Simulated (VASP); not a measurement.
# Si (P6_3/mmc) in VASP: a series of runs, part 2 of 2

VASP 6.6.1. Earlier steps stand in the parts before.

### Step 3. Single point, LDA (strain +0.000 along x and y, -0.015 along z)

INCAR

```
SYSTEM = Si
PREC = Accurate
ENCUT = 520
EDIFF = 1E-6
ISMEAR = 0
SIGMA = 0.15
LREAL = .FALSE.
LASPH = .TRUE.
NELM = 60
ALGO = Normal
ISIF = 2
LWAVE = .FALSE.
LCHARG = .FALSE.
NBANDS = 11
```

KPOINTS

```
regular mesh
0
G
  24 24 14
  0 0 0
```

POSCAR

```
Si
1.0
    2.6510666862      0.0000000000      0.0000000000
   -1.3255333431      2.2958910974      0.0000000000
    0.0000000000      0.0000000000      4.4736162773
Si
2
Direct
    0.3333333333      0.6666666667      0.2500000000
    0.6666666667      0.3333333333      0.7500000000
```

Potentials or basis: VASP PAW LDA potentials, release 64 (Si).

Launch:

```console
cat potpaw_LDA.64/Si/POTCAR > POTCAR
mpirun -np 1 vasp_std > vasp.out
```

OUTCAR:

```text
SYSTEM = Si
   PREC = Accurate
   ENCUT = 520
   EDIFF = 1E-6
   ISMEAR = 0
   LREAL = .FALSE.
   LASPH = .TRUE.
   NELM = 60
   ISIF = 2

 ion  position               nearest neighbor table
   1  0.333  0.667  0.250-   2 2.71   2 2.71   2 2.71   2 2.71   2 2.71   2 2.71
   2  0.667  0.333  0.750-   1 2.71   1 2.71   1 2.71   1 2.71   1 2.71   1 2.71

  LATTYP: Found a hexagonal cell.
 ALAT       =     2.6510666862
 C/A-ratio  =     1.6874778370

  Lattice vectors:

 A1 = (   2.6510666862,   0.0000000000,   0.0000000000)
 A2 = (  -1.3255333431,   2.2958910974,   0.0000000000)
 A3 = (   0.0000000000,   0.0000000000,   4.4736162773)

[... 523 lines left out ...]

  FORCE on cell =-STRESS in cart. coord.  units (eV):
  Direction    XX          YY          ZZ          XY          YZ          ZX
  --------------------------------------------------------------------------------------
  -------------------------------------------------------------------------------------
  Total        0.1702852      0.1702852      0.3723982     -0.0000000     -0.0000000     -0.0000000
  in kB       10.0197509     10.0197509     21.9122770     -0.0000000     -0.0000000     -0.0000000
  external PRESSURE =      13.9839263 kB  Pullay stress =       0.0000000 kB

 VOLUME and BASIS-vectors are now :
 -----------------------------------------------------------------------------
  energy-cutoff  :      520.00
  volume of cell :       27.23
      direct lattice vectors                 reciprocal lattice vectors
     2.651066686  0.000000000  0.000000000     0.377206656  0.217780364  0.000000000
    -1.325533343  2.295891097  0.000000000     0.000000000  0.435560729  0.000000000
     0.000000000  0.000000000  4.473616277     0.000000000  0.000000000  0.223532806

 POSITION                                       TOTAL-FORCE (eV/Angst)
 -----------------------------------------------------------------------------------
     -0.00000      1.53059      1.11840        -0.000000     -0.000000      0.000000
      1.32553      0.76530      3.35521         0.000000      0.000000      0.000000
 -----------------------------------------------------------------------------------
    total drift:                               -0.000000      0.000000     -0.000000

  FREE ENERGIE OF THE ION-ELECTRON SYSTEM (eV)
  ---------------------------------------------------
  free  energy   TOTEN  =       -11.0852877150 eV

  energy  without entropy=      -11.0764435766  energy(sigma->0) =      -11.08086565
```

OSZICAR:

```text
N       E                     dE             d eps       ncg     rms          rms(c)
DAV:   1     0.491064837126E+01    0.49106E+01   -0.34986E+03 10744   0.618E+02
DAV:   2    -0.107105073223E+02   -0.15621E+02   -0.14971E+02 14188   0.858E+01
DAV:   3    -0.111337804610E+02   -0.42327E+00   -0.41954E+00 14108   0.116E+01
DAV:   4    -0.111354051500E+02   -0.16247E-02   -0.16244E-02 12945   0.895E-01
DAV:   5    -0.111354114901E+02   -0.63401E-05   -0.63387E-05 13732   0.519E-02    0.437E+00
DAV:   6    -0.111028706478E+02    0.32541E-01   -0.96756E-03 12363   0.452E-01    0.243E+00
DAV:   7    -0.110854195700E+02    0.17451E-01   -0.17072E-02 11787   0.597E-01    0.137E-01
DAV:   8    -0.110852879546E+02    0.13162E-03   -0.18547E-04 15418   0.950E-02    0.270E-02
DAV:   9    -0.110852877150E+02    0.23959E-06   -0.14837E-06 12002   0.780E-03
   1 F= -.11085288E+02 E0= -.11080866E+02  d E =-.884414E-02
```

stdout:

```text
POSCAR found type information on POSCAR Si
 POSCAR found :  1 types and       2 ions
 scaLAPACK will be used
 LDA part: xc-table for (Slater(with rela. corr.)+CA(PZ))
 , standard interpolation
 POSCAR, INCAR and KPOINTS ok, starting setup
 FFT: planning ... GRIDC
 FFT: planning ... GRID_SOFT
 FFT: planning ... GRID
 WAVECAR not read
 entering main loop
```

Wall time 34 s (1 thread of Intel Xeon 6975P-C (Granite Rapids), shared host); peak memory 0.21 GiB.

Results:

```
Free energy            : -11.0853 eV
Pressure               : 1.4 GPa
Band gap on the k mesh : zero (bands 4 and 5 overlap by 12.99 eV)
```

Stress tensor (GPa, compression positive):
```
1.00 0.00 0.00
0.00 1.00 0.00
0.00 0.00 2.19
```

Caveat: the cell differs from its parent crystal (strain +0.000 along x and y, -0.015 along z).

### Step 4. Single point, LDA (strain -0.015 along x and y, +0.015 along z)

INCAR

```
SYSTEM = Si
PREC = Accurate
ENCUT = 520
EDIFF = 1E-6
ISMEAR = 0
SIGMA = 0.15
LREAL = .False.
LASPH = .True.
NELM = 60
ALGO = Normal
ISIF = 2
LWAVE = .False.
LCHARG = .True.
LELF = .True.
LVHAR = .True.
NBANDS = 11
```

KPOINTS

```
regular mesh
0
Gamma
  24 24 14
  0 0 0
```

POSCAR

```
Si
1.0
    2.6113006859      0.0000000000      0.0000000000
   -1.3056503430      2.2614527309      0.0000000000
    0.0000000000      0.0000000000      4.6098685497
Si
2
Direct
    0.3333333333      0.6666666667      0.2500000000
    0.6666666667      0.3333333333      0.7500000000
```

Launch:

```console
cat potpaw_LDA.64/Si/POTCAR > POTCAR
mpirun -np 1 vasp_std > vasp.out
```

Wall time 37 s (1 thread of Intel Xeon 6975P-C (Granite Rapids), shared host); peak memory 0.21 GiB.

It converged, with:

| Quantity | Value |
| --- | --- |
| Free energy | -11.0773 eV |
| Pressure | 1.8 GPa |
| Band gap on the k mesh | zero (bands 4 and 5 overlap by 13.46 eV) |

Stress tensor (GPa, compression positive):
```
 3.08  0.00  0.00
 0.00  3.08  0.00
 0.00  0.00 -0.77
```

Levels at points of the mesh, in eV from the Fermi level:
| k point | band 1 | band 2 | band 3 | band 4 | band 5 | band 6 | band 7 | band 8 |
| --- | --- | --- | --- | --- | --- | --- | --- | --- |
| (0.00, 0.00, 0.00) | -14.98 | -8.89 | -7.62 | 9.68 | 9.90 | 9.90 | 10.23 | 10.99 |
| (0.50, 0.00, 0.00) | -8.23 | -7.80 | -2.36 | -1.79 | -1.60 | -0.11 | 4.35 | 6.47 |
| (0.00, 0.00, 0.50) | -13.30 | -13.30 | -0.17 | -0.17 | 11.18 | 11.18 | 11.18 | 11.18 |
| (0.50, 0.00, 0.50) | -6.65 | -6.65 | -6.10 | -6.10 | 5.43 | 5.43 | 5.79 | 5.79 |

Caveat: the cell differs from its parent crystal (strain -0.015 along x and y, +0.015 along z).

### Step 5. Overview

```csv
cell,gap on the mesh (eV),pressure (GPa)
"a = 2.611, b = 2.611, c = 4.542 Å, angles 90.0, 90.0, 120.0°, 2 atoms",none,3.2
"a = 2.651, b = 2.651, c = 4.474 Å, angles 90.0, 90.0, 120.0°, 2 atoms",none,1.4
"a = 2.611, b = 2.611, c = 4.610 Å, angles 90.0, 90.0, 120.0°, 2 atoms",none,1.8
```

Alike in all rows: task single point; level LDA; potentials or basis VASP PAW LDA potentials, release 64 (Si); no spin polarisation; k mesh 24 × 24 × 14; cutoff (eV) 520; smearing gaussian 0.15 eV.

Caveats: the cell stands under pressure (at least some runs).

Absolute energies hang on the potentials; compare differences alone.
